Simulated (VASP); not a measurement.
# Na2IrBr (P2_1) in VASP: further runs, part 2 of 2

VASP 6.6.1. The steps go on from the part before.

### 3 Single point, LDA

INCAR

```
SYSTEM = Na2IrBr
ALGO     = Normal         ! electronic algorithm
EDIFF    = 1E-7           ! SCF threshold, eV
ENCUT    = 520            ! plane-wave cutoff, eV
ISIF     = 2              ! what is computed and relaxed
ISMEAR   = -1             ! smearing method
LASPH    = .TRUE.         ! aspherical terms in the spheres
LCHARG   = .FALSE.        ! write CHGCAR
LREAL    = .FALSE.        ! projectors in reciprocal space
LWAVE    = .FALSE.        ! write WAVECAR
NBANDS   = 40             ! bands
NELM     = 100            ! most SCF steps
PREC     = Accurate       ! precision mode
SIGMA    = 0.0393         ! smearing width, eV
```

KPOINTS

```
k-points
0
G
  5 3 3
  0 0 0
```

POSCAR

```
Na2IrBr
1.0
    4.0954246400      0.0000000000      0.0000000000
    0.0000000000      6.9805318800      0.0000000000
    0.0000000000     -2.3928704200      6.6723523400
Na Ir Br
4 2 2
Direct
    0.0203700000      0.7684200000      0.2553700000
    0.5212100000      0.7679700000      0.7536400000
    0.0212100000      0.2320300000      0.7463600000
    0.5203700000      0.2315800000      0.2446300000
    0.5201300000      0.5007300000      0.0003400000
    0.0201300000      0.4992700000      0.4996600000
    0.0216200000      0.9994500000      0.9995400000
    0.5216200000      0.0005500000      0.5004600000
```

Potentials or basis: VASP PAW LDA potentials, release 64 (Na_pv, Ir, Br).

On the command line:

```console
$ cat potpaw_LDA.64/Na_pv/POTCAR potpaw_LDA.64/Ir/POTCAR potpaw_LDA.64/Br/POTCAR > POTCAR
$ mpirun -np 1 vasp_std > vasp.out
```

OUTCAR:

```text
SYSTEM = Na2IrBr
   EDIFF = 1E-7
   ENCUT = 520
   ISIF = 2
   ISMEAR = -1
   LASPH = .TRUE.
   LREAL = .FALSE.
   NELM = 100
   PREC = Accurate

 ion  position               nearest neighbor table
   1  0.020  0.768  0.255-   5 2.94   5 2.95   6 2.95
   2  0.521  0.768  0.754-   6 2.94   6 2.95   5 2.96
   3  0.021  0.232  0.746-   5 2.94   5 2.95   6 2.96
   4  0.520  0.232  0.245-   6 2.94   6 2.95   5 2.95
   5  0.520  0.501  0.000-   3 2.94   1 2.94   1 2.95   3 2.95   4 2.95   2 2.96
   6  0.020  0.499  0.500-   2 2.94   4 2.94   4 2.95   2 2.95   1 2.95   3 2.96
   7  0.022  0.999  1.000-
[... 849 lines left out ...]
  Total       -5.0279031      1.9676925     -4.1643714      0.0000000      2.6249766      0.0000000
  in kB      -42.2309700     16.5272801    -34.9778903      0.0000000     22.0480197      0.0000000
  external PRESSURE =     -20.2271934 kB  Pullay stress =       0.0000000 kB

 VOLUME and BASIS-vectors are now :
 -----------------------------------------------------------------------------
  energy-cutoff  :      520.00
  volume of cell :      190.75
      direct lattice vectors                 reciprocal lattice vectors
     4.095424640  0.000000000  0.000000000     0.244174924  0.000000000  0.000000000
     0.000000000  6.980531880  0.000000000     0.000000000  0.143255559  0.051374983
     0.000000000 -2.392870420  6.672352340     0.000000000  0.000000000  0.149872181

 POSITION                                       TOTAL-FORCE (eV/Angst)
 -----------------------------------------------------------------------------------
      0.08342      4.75291      1.70392         0.004951      0.009863      0.030334
      2.13458      3.55748      5.02855        -0.002329      0.000765      0.035556
      0.08686     -0.16625      4.97998        -0.002329     -0.000765     -0.035556
      2.13114      1.03118      1.63226         0.004951     -0.009863     -0.030334
      2.13015      3.49455      0.00227         0.004996     -0.002982      0.001248
      0.08244      2.28955      3.33391         0.004996      0.002982     -0.001248
      0.08854      4.58492      6.66928        -0.007619     -0.009974      0.006999
      2.13626     -1.19370      3.33925        -0.007619      0.009974     -0.006999
 -----------------------------------------------------------------------------------
    total drift:                               -0.000230     -0.000002      0.000006

  FREE ENERGIE OF THE ION-ELECTRON SYSTEM (eV)
  ---------------------------------------------------
  free  energy   TOTEN  =       -26.5065509434 eV

  energy  without entropy=      -26.3678813574  energy(sigma->0) =      -26.43721615
```

OSZICAR:

```text
N       E                     dE             d eps       ncg     rms          rms(c)
DAV:   1     0.623505108068E+03    0.62351E+03   -0.27798E+04  1200   0.154E+03
DAV:   2     0.389594877691E+02   -0.58455E+03   -0.55772E+03  1200   0.450E+02
DAV:   3    -0.239811095714E+02   -0.62941E+02   -0.59687E+02  1528   0.147E+02
DAV:   4    -0.270237579719E+02   -0.30426E+01   -0.30221E+01  1392   0.291E+01
DAV:   5    -0.270938408613E+02   -0.70083E-01   -0.70067E-01  1408   0.464E+00    0.630E+00
DAV:   6    -0.266745752325E+02    0.41927E+00   -0.34763E+00  1712   0.635E+00    0.349E+00
DAV:   7    -0.265604339917E+02    0.11414E+00   -0.13779E+00  1560   0.316E+00    0.220E+00
DAV:   8    -0.265171291860E+02    0.43305E-01   -0.15607E-01  1552   0.118E+00    0.942E-01
DAV:   9    -0.265095100942E+02    0.76191E-02   -0.43179E-02  1568   0.719E-01    0.325E-01
DAV:  10    -0.265072496516E+02    0.22604E-02   -0.13032E-02  1568   0.324E-01    0.214E-01
DAV:  11    -0.265067503716E+02    0.49928E-03   -0.39318E-03  1528   0.147E-01    0.897E-02
DAV:  12    -0.265066123839E+02    0.13799E-03   -0.91742E-04  1504   0.822E-02    0.678E-02
DAV:  13    -0.265065743310E+02    0.38053E-04   -0.26582E-04  1520   0.399E-02    0.319E-02
DAV:  14    -0.265065540385E+02    0.20292E-04   -0.81264E-05  1584   0.257E-02    0.798E-03
DAV:  15    -0.265065518413E+02    0.21972E-05   -0.15192E-05  1400   0.977E-03    0.658E-03
DAV:  16    -0.265065512009E+02    0.64046E-06   -0.40033E-06  1280   0.440E-03    0.167E-03
DAV:  17    -0.265065509981E+02    0.20271E-06   -0.11599E-06   824   0.249E-03    0.215E-03
DAV:  18    -0.265065509434E+02    0.54783E-07   -0.35386E-07   736   0.168E-03
   1 F= -.26506551E+02 E0= -.26437216E+02  d E =-.138670E+00
```

stdout:

```text
POSCAR found type information on POSCAR NaIrBr
 POSCAR found :  3 types and       8 ions
 scaLAPACK will be used
 LDA part: xc-table for (Slater(with rela. corr.)+CA(PZ))
 , standard interpolation
 POSCAR, INCAR and KPOINTS ok, starting setup
 FFT: planning ... GRIDC
 FFT: planning ... GRID_SOFT
 FFT: planning ... GRID
 WAVECAR not read
 entering main loop
```

Wall time 76 s (1 thread of AMD EPYC 9R45 (Zen 5), shared host); peak memory 0.26 GiB.

Results:

```yaml
Free_energy: -26.5066 eV
Pressure: -2.0 GPa
Largest_force: 0.036 eV/Å
Band_gap_on_the_k_mesh: zero (bands 30 and 31 overlap by 0.05 eV)
```

Forces in eV/Å, atoms in the order of the input:
```
Na   0.005  0.010  0.030
Na  -0.002  0.001  0.036
Na  -0.002 -0.001 -0.036
Na   0.005 -0.010 -0.030
Ir   0.005 -0.003  0.001
Ir   0.005  0.003 -0.001
Br  -0.008 -0.010  0.007
Br  -0.008  0.010 -0.007
```

Levels at points of the mesh, in eV from the Fermi level:
```tsv
k point	band 26	band 27	band 28	band 29	band 30	band 31	band 32	band 33	band 34	band 35
(0.00, 0.00, 0.00)	-0.40	-0.37	-0.17	-0.05	-0.04	0.11	0.60	2.15	4.21	4.53
```

Caveat: the stress differs along the axes, from -4 to 2 GPa; spin-orbit coupling is left out, which moves the levels of the heavy elements.

### 4 Single point, r2SCAN

POSCAR is that of step 3.

INCAR.step1

```
ALGO = Normal
EDIFF = 1E-4
ENCUT = 520
GGA = PE
ISMEAR = -1
LASPH = True
LCHARG = False
LREAL = False
LWAVE = True
NBANDS = 40
NELM = 100
PREC = Accurate
SIGMA = 0.0393
```

INCAR.step2

```
ALGO = Normal
EDIFF = 1E-6
ENCUT = 520
ISIF = 2
ISMEAR = -1
ISTART = 1
LASPH = True
LCHARG = True
LELF = True
LMIXTAU = True
LREAL = False
LVHAR = True
LWAVE = False
METAGGA = R2SCAN
NBANDS = 40
NELM = 100
PREC = Accurate
SIGMA = 0.0393
```

KPOINTS

```
k-points
0
Gamma
  5 3 3
```

Potentials or basis: VASP PAW PBE potentials, release 64 (Na_pv, Ir, Br).

On the command line:

```console
$ cat potpaw_PBE.64/Na_pv/POTCAR potpaw_PBE.64/Ir/POTCAR potpaw_PBE.64/Br/POTCAR > POTCAR
$ cp INCAR.step1 INCAR
$ mpirun -np 1 vasp_std > vasp.out
$ cp INCAR.step2 INCAR
$ mpirun -np 1 vasp_std > vasp.out
```

Wall time 5.3 min (1 thread of AMD EPYC 9R45 (Zen 5), shared host); peak memory 0.35 GiB.

Results (log left out):

* Free energy: -142.9154 eV
* Pressure: 0.4 GPa
* Largest force: 0.085 eV/Å
* Band gap on the k mesh: zero (bands 30 and 31 overlap by 0.16 eV)

Forces on the atoms (eV/Å):
```
Na   0.006  0.039  0.075
Na  -0.002  0.043  0.051
Na  -0.002 -0.043 -0.051
Na   0.006 -0.039 -0.075
Ir   0.006 -0.004  0.000
Ir   0.006  0.004  0.000
Br  -0.010 -0.011  0.009
Br  -0.010  0.011 -0.009
```

Stress tensor (GPa, compression positive):
```
-2.29  0.00  0.00
 0.00  4.62  2.47
 0.00  2.47 -1.03
```

Levels at points of the mesh, in eV from the Fermi level:
```tsv
k point	band 28	band 29	band 30	band 31	band 32	band 33
(0.00, 0.00, 0.00)	-0.31	-0.19	-0.14	0.13	0.74	2.34
```

Caveat: the stress differs along the axes, from -2 to 5 GPa; the PAW data sets were made with another functional, which shifts forces and pressure a little; spin-orbit coupling is left out, which moves the levels of the heavy elements.

### 5 Single point, r2SCAN

POSCAR is that of step 4.

INCAR.step1

```
PREC     = Accurate       # precision mode
ENCUT    = 520            # plane-wave cutoff, eV
ISMEAR   = 0              # smearing method
SIGMA    = 0.1            # smearing width, eV
LREAL    = F              # projectors in reciprocal space
LASPH    = T              # aspherical terms in the spheres
NELM     = 100            # most SCF steps
NBANDS   = 40             # bands
GGA      = PE             # functional
ALGO     = Normal         # electronic algorithm
EDIFF    = 1E-4           # SCF threshold, eV
LWAVE    = T              # write WAVECAR
LCHARG   = F              # write CHGCAR
```

INCAR.step2

```
PREC     = Accurate       # precision mode
ENCUT    = 520            # plane-wave cutoff, eV
EDIFF    = 1E-6           # SCF threshold, eV
ISMEAR   = 0              # smearing method
SIGMA    = 0.1            # smearing width, eV
LREAL    = F              # projectors in reciprocal space
LASPH    = T              # aspherical terms in the spheres
NELM     = 100            # most SCF steps
ALGO     = Normal         # electronic algorithm
ISIF     = 2              # what is computed and relaxed
LWAVE    = F              # write WAVECAR
LCHARG   = F              # write CHGCAR
METAGGA  = R2SCAN         # meta-GGA
LMIXTAU  = T            
NBANDS   = 40             # bands
ISTART   = 1
```

KPOINTS

```
regular mesh
0
Gamma
  5 3 3
```

On the command line:

```console
$ cat potpaw_PBE.64/Na_pv/POTCAR potpaw_PBE.64/Ir/POTCAR potpaw_PBE.64/Br/POTCAR > POTCAR
$ cp INCAR.step1 INCAR
$ mpirun -np 1 vasp_std > vasp.out
$ cp INCAR.step2 INCAR
$ mpirun -np 1 vasp_std > vasp.out
```

Wall time 5.3 min (1 thread of AMD EPYC 9R45 (Zen 5), shared host); peak memory 0.35 GiB.

Results (log left out):

```yaml
Free_energy: -142.9150 eV
Pressure: 0.4 GPa
Largest_force: 0.085 eV/Å
Band_gap_on_the_k_mesh: zero (bands 30 and 31 overlap by 0.16 eV)
```

Forces on the atoms (eV/Å):
```
Na   0.006  0.039  0.075
Na  -0.002  0.043  0.051
Na  -0.002 -0.043 -0.051
Na   0.006 -0.039 -0.075
Ir   0.006 -0.004  0.000
Ir   0.006  0.004  0.000
Br  -0.010 -0.011  0.009
Br  -0.010  0.011 -0.009
```

Stress tensor (GPa, compression positive):
```
-2.29  0.00  0.00
 0.00  4.62  2.47
 0.00  2.47 -1.02
```

Levels at points of the mesh, in eV from the Fermi level:
```csv
k point,band 26,band 27,band 28,band 29,band 30,band 31,band 32,band 33,band 34,band 35
"(0.00, 0.00, 0.00)",-0.33,-0.33,-0.31,-0.19,-0.14,0.13,0.74,2.34,4.61,5.28
```

Caveat: the stress differs along the axes, from -2 to 5 GPa; the PAW data sets were made with another functional, which shifts forces and pressure a little; spin-orbit coupling is left out, which moves the levels of the heavy elements.

### 6 Summary

```tsv
level	potentials or basis	smearing	gap on the mesh (eV)	pressure (GPa)	largest force (eV/Å)
r2SCAN	VASP PAW PBE potentials, release 64 (Na_pv, Ir, Br)	fermi-dirac 0.0393 eV	none	0.4	0.09
LDA	VASP PAW LDA potentials, release 64 (Na_pv, Ir, Br)	fermi-dirac 0.0393 eV	none	-2.0	0.04
r2SCAN	VASP PAW PBE potentials, release 64 (Na_pv, Ir, Br)	gaussian 0.1 eV	none	0.4	0.08
```

Alike in all rows: task single point; no spin polarisation; cell as given; k mesh 5 × 3 × 3; cutoff (eV) 520.

Caveats: spin-orbit coupling is left out, which moves the levels of the heavy elements; the stress differs along the axes, from -2 to 5 GPa (at least some runs); the PAW data sets were made with another functional, which shifts forces and pressure a little (at least some runs); the stress differs along the axes, from -4 to 2 GPa (at least some runs).

Total energies depend on the potentials used, so only differences within one code and one set of settings carry meaning.
